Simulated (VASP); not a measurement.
# CoSi (P4/mmm) in VASP: a series of runs

CoSi is run at these levels: PBE; tasks: relaxation of cell and atoms.

All numbers are computed with VASP 6.6.1; they aren't measurements. Logs are shortened: lines on timing, memory, paths and dates and some standing lists are left out, and cuts for length are marked.

**1. The cell of the first run**

It takes space group P4/mmm (No. 123, tetragonal). Conventional cell: a = 2.631 Å, b = 2.631 Å, c = 3.096 Å, α = 90.00°, β = 90.00°, γ = 90.00°. Co (site symmetry 4/mmm) has 8 Si at 2.42 Å and 6 Co at 2.63 to 3.10 Å within 3.2 Å. Within 3.2 Å of Si (site symmetry 4/mmm) lie 8 Co at 2.42 Å and 6 Si at 2.63 to 3.10 Å.

**2. Relaxation of cell and atoms, PBE**

Contents of INCAR:

```
PREC     = Accurate       # precision mode
ENCUT    = 600            # plane-wave cutoff, eV
EDIFF    = 1E-7           # SCF threshold, eV
ISMEAR   = 0              # smearing method
SIGMA    = 0.1            # smearing width, eV
LREAL    = F              # projectors in reciprocal space
LASPH    = T              # aspherical terms in the spheres
NELM     = 60             # most SCF steps
ALGO     = Normal         # electronic algorithm
ISIF     = 3              # what is computed and relaxed
LWAVE    = F              # write WAVECAR
LCHARG   = F              # write CHGCAR
GGA      = PE             # functional
IBRION   = 2              # ionic algorithm
NSW      = 100            # ionic steps
EDIFFG   = -0.01          # ionic threshold
```

Contents of KPOINTS:

```
Automatic mesh
0
Gamma
  16 16 14
```

Contents of POSCAR:

```
CoSi
1.0
    2.6311240460      0.0000000000      0.0000000000
    0.0000000000      2.6311240460      0.0000000000
    0.0000000000      0.0000000000      3.0962348658
Co Si
1 1
Direct
    0.0000000000      0.0000000000      0.0000000000
    0.5000000000      0.5000000000      0.5000000000
```

Potentials or basis: VASP PAW PBE potentials, release 64 (Co, Si).

On the command line:

```sh
> cat potpaw_PBE.64/Co/POTCAR potpaw_PBE.64/Si/POTCAR > POTCAR
> mpirun -np 1 vasp_std > vasp.out
```

OUTCAR:

```text
PREC = Accurate
   ENCUT = 600
   EDIFF = 1E-7
   ISMEAR = 0
   LREAL = F
   LASPH = T
   NELM = 60
   ISIF = 3
   GGA = PE
   IBRION = 2
   NSW = 100
   EDIFFG = -0.01

 ion  position               nearest neighbor table
   1  0.000  0.000  0.000-   2 2.42   2 2.42   2 2.42   2 2.42   2 2.42   2 2.42   2 2.42   2 2.42

   2  0.500  0.500  0.500-   1 2.42   1 2.42   1 2.42   1 2.42   1 2.42   1 2.42   1 2.42   1 2.42

  LATTYP: Found a simple tetragonal cell.
 ALAT       =     2.6311240460
 C/A-ratio  =     1.1767726689

  Lattice vectors:

 A1 = (   2.6311240460,   0.0000000000,   0.0000000000)
 A2 = (   0.0000000000,   2.6311240460,   0.0000000000)
 A3 = (   0.0000000000,   0.0000000000,   3.0962348658)

Analysis of symmetry for initial positions (statically):
=====================================================================
 Subroutine PRICEL returns:
 Original cell was already a primitive cell.

 Routine SETGRP: Setting up the symmetry group for a
 simple tetragonal supercell.

 Subroutine GETGRP returns: Found 16 space group operations
 (whereof 16 operations were pure point group operations)
 out of a pool of 16 trial point group operations.

The static configuration has the point symmetry D_4h.

Analysis of symmetry for dynamics (positions and initial velocities):
=====================================================================
 Subroutine PRICEL returns:
 Original cell was already a primitive cell.

 Routine SETGRP: Setting up the symmetry group for a
 simple tetragonal supercell.

 Subroutine GETGRP returns: Found 16 space group operations
 (whereof 16 operations were pure point group operations)
 out of a pool of 16 trial point group operations.

The dynamic configuration has the point symmetry D_4h.

 Subroutine INISYM returns: Found 16 space group operations
 (whereof 16 operations are pure point group operations),
 and found     1 'primitive' translations

----------------------------------------------------------------------------------------

                                     Primitive cell

  volume of cell :      21.4347

  direct lattice vectors                    reciprocal lattice vectors
     2.631124046  0.000000000  0.000000000     0.380065699  0.000000000  0.000000000
     0.000000000  2.631124046  0.000000000     0.000000000  0.380065699  0.000000000
     0.000000000  0.000000000  3.096234866     0.000000000  0.000000000  0.322972915

  length of vectors
     2.631124046  2.631124046  3.096234866     0.380065699  0.380065699  0.322972915

  position of ions in fractional coordinates (direct lattice)
     0.000000000  0.000000000  0.000000000
     0.500000000  0.500000000  0.500000000

  ion indices of the primitive-cell ions
   primitive index   ion index
                 1           1
                 2           2

----------------------------------------------------------------------------------------

 KPOINTS: Automatic mesh

Automatic generation of k-mesh.
 Grid dimensions read from file:
 generate k-points for:   16   16   14

 Generating k-lattice:

  Cartesian coordinates                     Fractional coordinates (reciprocal lattice)
     0.023754106  0.000000000  0.000000000     0.062500000  0.000000000  0.000000000
     0.000000000  0.023754106  0.000000000     0.000000000  0.062500000  0.000000000
     0.000000000  0.000000000  0.023069494     0.000000000  0.000000000  0.071428571

  Length of vectors
     0.023754106  0.023754106  0.023069494

  Shift w.r.t. Gamma in fractional coordinates (k-lattice)
     0.000000000  0.000000000  0.000000000

 Subroutine IBZKPT returns following result:
 ===========================================

 Found    360 irreducible k-points:

 Following reciprocal coordinates:
            Coordinates               Weight
  0.000000  0.000000  0.000000      1.000000
  0.062500  0.000000  0.000000      4.000000
  0.125000  0.000000  0.000000      4.000000
  0.187500  0.000000  0.000000      4.000000
  0.250000  0.000000  0.000000      4.000000
  0.312500  0.000000  0.000000      4.000000
[... 16 lines left out ...]
  0.437500  0.125000  0.000000      8.000000
  0.500000  0.125000  0.000000      4.000000
 [... further k-points ...]
   k-points           NKPTS =    360   k-points in BZ     NKDIM =    360   number of bands    NBANDS=     10
   number of dos      NEDOS =    301   number of ions     NIONS =      2
   total plane-waves  NPLWV =  16128
   dimension x,y,z NGX =    24 NGY =   24 NGZ =   28
   dimension x,y,z NGXF=    48 NGYF=   48 NGZF=   56
   ions per type =               1   1
   NGX,Y,Z   is equivalent  to a cutoff of  15.16, 15.16, 15.03 a.u.
   NGXF,Y,Z  is equivalent  to a cutoff of  30.33, 30.33, 30.07 a.u.
 SYSTEM =  unknown system
   PREC   = accura    normal or accurate (medium, high low for compatibility)
   ISTART =      0    job   : 0-new  1-cont  2-samecut
   ICHARG =      2    charge: 1-file 2-atom 10-const
   ISPIN  =      1    spin polarized calculation?
   LNONCOLLINEAR =      F non collinear calculations
   LSORBIT =      F    spin-orbit coupling
   LASPH  =      T    aspherical Exc in radial PAW
   ENCUT  =  600.0 eV  44.10 Ry    6.64 a.u.   5.26  5.26  6.18*2*pi/ulx,y,z
   NELM   =     60;   NELMIN=  2; NELMDL= -5     # of ELM steps
   EDIFF  = 0.1E-06   stopping-criterion for ELM
   LREAL  =      F    real-space projection
   EDIFFG = -.1E-01   stopping-criterion for IOM
   NSW    =    100    number of steps for IOM
   IBRION =      2    ionic relax: 0-MD 1-quasi-New 2-CG
   NFREE  =      1    steps in history (QN), initial steepest desc. (CG)
   ISIF   =      3    stress and relaxation
   ISYM   =      2    0-nonsym 1-usesym 2-fastsym
   POTIM  = 0.5000    time-step for ionic-motion
   TEBEG  =    0.0;   TEEND  =   0.0 temperature during run
   PSTRESS=    0.0 pullay stress
   NELECT =      13.0000    total number of electrons
   NUPDOWN=      -1.0000    fix difference up-down
   EMIN   =  10.00;   EMAX   =-10.00  energy-range for DOS
   EFERMI =   0.00;   METHOD = LEGACY
   ISMEAR =     0;   SIGMA  =   0.10  broadening in eV -4-tet -1-fermi 0-gaus
   EFERMI_NEDOS =   21; number of points for ismear=-14 and -15
   IALGO  =     38    algorithm
   IMIX   =      4    mixing-type and parameters
     AMIX     =   0.40;   BMIX     =  1.00
     AMIX_MAG =   1.60;   BMIX_MAG =  1.00
  volume/ion in A,a.u.               =      10.72        72.32
  Fermi-wavevector in a.u.,A,eV,Ry     =   1.385746  2.618681 26.127175  1.920293
  Thomas-Fermi vector in A             =   2.510127
   LORBIT       =      0    0 simple, 1 ext, 2 COOP (PROOUT), +10 PAW based schemes
   GGA     = PE    functional components
   LHFCALC =     F    Hartree Fock is set to
   AEXX    =    0.0000 exact exchange contribution
   IVDW    =     0    specifies the selected vdW correction
   LEPSILON=     F    determine dielectric tensor
   LRPA    =     F    only Hartree local field effects (RPA)
 conjugate gradient relaxation of ions
 non-spin polarized calculation
 Gauss-broadening in eV      SIGMA  =   0.10
  energy-cutoff  :      600.00
  volume of cell :       21.43
 maximum number of plane-waves:       736
 NGX is ok and might be reduce to    24
   NGX = 11   NGY = 11   NGZ = 13

--------------------------------------- Ionic step        1  -------------------------------------------

 number of electron      12.9999999 magnetization

 Free energy of the ion-electron system (eV)
  ---------------------------------------------------
  ext. energy  EPLUGINS =         0.00000000
  ---------------------------------------------------
  free energy    TOTEN  =       -13.27563145 eV

  energy without entropy =      -13.26653098  energy(sigma->0) =      -13.27108122

------------------------ aborting loop because EDIFF is reached ----------------------------------------

  FORCE on cell =-STRESS in cart. coord.  units (eV):
  Direction    XX          YY          ZZ          XY          YZ          ZX
  --------------------------------------------------------------------------------------
  -------------------------------------------------------------------------------------
  Total        0.0014271      0.0014271      0.1058034      0.0000000      0.0000000     -0.0000000
  in kB        0.1066681      0.1066681      7.9084935      0.0000000      0.0000000     -0.0000000
  external PRESSURE =       2.7072765 kB  Pullay stress =       0.0000000 kB
[... 237 lines left out ...]
  energy  without entropy=      -13.2683596855  energy(sigma->0) =      -13.27235202

--------------------------------------- Ionic step        8  -------------------------------------------

 number of electron      13.0000000 magnetization

 Free energy of the ion-electron system (eV)
  ---------------------------------------------------
  ext. energy  EPLUGINS =         0.00000000
  ---------------------------------------------------
  free energy    TOTEN  =       -13.27641502 eV

  energy without entropy =      -13.26842384  energy(sigma->0) =      -13.27241943

 E-fermi :  12.8252     XC(G=0): -12.9551

 val. band max:       12.8245982754   @ k =   0.3750   0.0625   0.2143
 cond. band min:      12.8273418762   @ k =   0.3750   0.3125   0.0714
 fundamental gap:      0.0027436008
 Fermi energy:        12.8252496266

 k-point     1 :       0.0000    0.0000    0.0000
  band No.  band energies     occupation
      1      -1.4724      2.00000
      2       8.7735      2.00000
      3       9.1518      2.00000
      4      11.4226      2.00000
      5      11.4226      2.00000
      6      11.9407      2.00000
      7      12.2201      2.00000
      8      18.0459      0.00000
      9      18.0459      0.00000
     10      18.8485      0.00000
[... 287 lines left out ...]
 k-point    24 :       0.5000    0.1250    0.0000
  band No.  band energies     occupation
      1       3.4415      2.00000
      2       4.4836      2.00000
      3       9.2367      2.00000
      4      10.0279      2.00000
      5      10.5232      2.00000
      6      11.3492      2.00000
      7      13.0069      0.01022
      8      18.6859      0.00000
      9      19.2437      0.00000
     10      19.6764      0.00000

 [... further k-points ...]
[... 5 lines left out ...]
  --------------------------------------------------------------------------------------
  -------------------------------------------------------------------------------------
  Total        0.0027825      0.0027825      0.0069043      0.0000000     -0.0000000      0.0000000
  in kB        0.2077590      0.2077590      0.5155120      0.0000000     -0.0000000      0.0000000
  external PRESSURE =       0.3103434 kB  Pullay stress =       0.0000000 kB
[... 17 lines left out ...]
  FREE ENERGIE OF THE ION-ELECTRON SYSTEM (eV)
  ---------------------------------------------------
  free  energy   TOTEN  =       -13.2764150223 eV

  energy  without entropy=      -13.2684238438  energy(sigma->0) =      -13.27241943

 reached required accuracy - stopping structural energy minimisation
```

Wall time 6.6 min (1 thread of Intel Xeon 8259CL, shared host); peak memory 0.26 GiB.

Results:

```yaml
Free_energy: -13.2764 eV
Relaxed_volume: 10.73 Å³/atom
Relaxed_cell: a = 2.618 Å, b = 2.618 Å, c = 3.130 Å, α = 90.00°, β = 90.00°, γ = 90.00°
Space_group_after_relaxing_to_0.1_Å: P4/mmm (No. 123)
Energy_gained_by_relaxing: 0.4 meV/atom
Ionic_steps: 8
Pressure_after_relaxing: 0.0 GPa
Band_gap_on_the_k_mesh: zero (an odd number of electrons rules out a gap without spin polarisation)
```

The path:
| step | energy change (eV) | largest force (eV/Å) | pressure (GPa) | volume (Å³) |
| --- | --- | --- | --- | --- |
| 1 | 0.0000 | 0.0000 | 0.27 | 21.43 |
| 2 | -0.0002 | 0.0000 | -0.30 | 21.49 |
| 3 | -0.0002 | 0.0000 | -0.49 | 21.51 |
| 4 | -0.0003 | 0.0000 | -0.50 | 21.51 |
| 5 | -0.0005 | 0.0000 | -0.50 | 21.51 |
| 6 | -0.0007 | 0.0000 | -0.47 | 21.51 |
| 7 | -0.0007 | 0.0000 | -0.45 | 21.51 |
| 8 | -0.0008 | 0.0000 | 0.03 | 21.46 |

Final structure:
```xyz
2
Lattice="2.6185 0.0000 0.0000 0.0000 2.6185 0.0000 0.0000 0.0000 3.1296" Properties=species:S:1:pos:R:3 pbc="T T T"
Co    0.0000    2.6185    0.0000
Si    1.3092    1.3092    1.5648
```

Caveat: the run has no spin polarisation. Spin polarisation is off, so any magnetic state and its effect on volume and gap are missing.

**3. Relaxation of cell and atoms, PBE**

Contents of INCAR:

```
SYSTEM = CoSi
PREC = Accurate
ENCUT = 600
EDIFF = 1E-7
ISMEAR = 0
SIGMA = 0.1
LREAL = .FALSE.
LASPH = .TRUE.
NELM = 80
ALGO = Normal
ISIF = 3
LWAVE = .FALSE.
LCHARG = .FALSE.
GGA = PE
IBRION = 2
NSW = 80
EDIFFG = -0.01
```

Contents of KPOINTS:

```
regular mesh
0
G
  16 16 14
  0 0 0
```

Contents of POSCAR:

```
CoSi
1.0
    2.6168231338      0.0000000000      0.0000000000
    0.0000000000      2.6168231338      0.0000000000
    0.0000000000      0.0000000000      3.1358237220
Co Si
1 1
Direct
    0.0000000000      0.0000000000      0.0000000000
    0.5000000000      0.5000000000      0.5000000000
```

Potentials or basis: VASP PAW PBE potentials, release 64 (Co, Si).

On the command line:

```sh
> cat potpaw_PBE.64/Co/POTCAR potpaw_PBE.64/Si/POTCAR > POTCAR
> mpirun -np 1 vasp_std > vasp.out
```

It took 2.7 min on 1 thread of Intel Xeon 8259CL, shared host; peak memory 0.25 GiB.

Results (log left out):

```
Free energy                           : -13.2764 eV
Relaxed volume                        : 10.73 Å³/atom
Relaxed cell                          : a = 2.616 Å, b = 2.616 Å, c = 3.134 Å, α = 90.00°, β = 90.00°, γ = 90.00°
Space group after relaxing (to 0.1 Å) : P4/mmm (No. 123)
Energy gained by relaxing             : 0.0 meV/atom
Ionic steps                           : 3
Pressure after relaxing               : 0.1 GPa
Band gap on the k mesh                : zero (an odd number of electrons rules out a gap without spin polarisation)
```

Stress tensor (GPa, compression positive):
```
 0.13  0.00  0.00
 0.00  0.13  0.00
 0.00  0.00 -0.02
```

Final structure:
```xyz
2
Lattice="2.6164 0.0000 0.0000 0.0000 2.6164 0.0000 0.0000 0.0000 3.1341" Properties=species:S:1:pos:R:3 pbc="T T T"
Co    0.0000    0.0000    0.0000
Si    1.3082    1.3082    1.5670
```

Levels at points of the mesh, in eV from the Fermi level:
```tsv
k point	band 5	band 6	band 7	band 8	band 9	band 10
(0.00, 0.00, 0.00)	-1.40	-0.88	-0.64	5.25	5.25	5.99
(0.50, 0.00, 0.00)	-2.02	-1.18	0.22	5.91	6.14	6.44
(0.50, 0.50, 0.00)	-2.77	-2.77	-0.20	1.87	3.02	6.03
(0.00, 0.00, 0.50)	-2.06	-1.32	-0.83	6.79	8.75	8.75
(0.50, 0.00, 0.50)	-1.86	-1.63	-1.02	1.17	1.84	9.91
(0.50, 0.50, 0.50)	-0.85	-0.19	0.98	1.78	1.78	2.81
```

Caveat: the run has no spin polarisation. Spin polarisation is off, so any magnetic state and its effect on volume and gap are missing.
